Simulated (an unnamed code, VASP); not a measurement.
## One calculation of Si2Mo, two programs

```
Si Mo
1.0
    -1.59512    1.59512    3.91091
     1.59512   -1.59512    3.91091
     1.59512    1.59512   -3.91091
Si Mo
2 1
Direct
  0.33506 0.26312 0.92806
  0.66494 0.66447 0.99953
  0.00000 0.02119 0.02119
```

Change from the starting cell: mode 4 frozen in at -0.116 Å and mode 7 at -0.114 Å (largest displacements).

Alike in both runs: task single point; functional PBEsol; k mesh 18 × 18 × 18; occupations gaussian, width 0.15 eV; no spin polarisation.

|  | VASP | unnamed code |
| --- | --- | --- |
| version | VASP 6.6.1 | unnamed code |
| potentials or method | VASP PAW PBE potentials, release 64 (Si, Mo_sv) | scalar-relativistic, plane waves, PAW |
| plane-wave cutoff (eV) | 520 | 420 |
| valence electrons in the cell | 22 | 22 |

VASP gave:

```
gap on the k mesh at the Fermi level (eV)                     : none
pressure (GPa)                                                : 4.5
traceless stress, the component that is largest in VASP (GPa) : 2.42
rms of the force components (eV/Å)                            : 1.014
```

Problem. What did the unnamed code give for the same quantities?

Solution. gap on the k mesh at the Fermi level (eV): none; pressure (GPa): 4.1; traceless stress, the component that is largest in VASP (GPa): 2.40; rms of the force components (eV/Å): 1.007.

VASP's potentials were made for PBE, not for PBEsol, and the unnamed code warns of the same on its side. Atom by atom the forces differ by 0.008 eV/Å (rms over components). A gap of «none» marks a metal or a gap that the smearing closes. The functional is the same, so the differences come from potentials, cutoffs and numerics.

How long it took:

|  | VASP | unnamed code |
| --- | --- | --- |
| wall time | not given | 46 s |
| run on | 1 core | 2 threads |
| processor | Intel Xeon 8259CL | Arm Neoverse V1 |
| launch command | `mpirun -np 1 vasp_std > vasp.out` | `dft run input.yaml --threads 2 --pin off --max-ram 4096MiB --backend cpu --events-out ev --progress --plain --runs-dir out` |

Each time is that of a single run on a shared host, so it is rough. A run may also have computed things that aren't shown. The unnamed code was a development build.
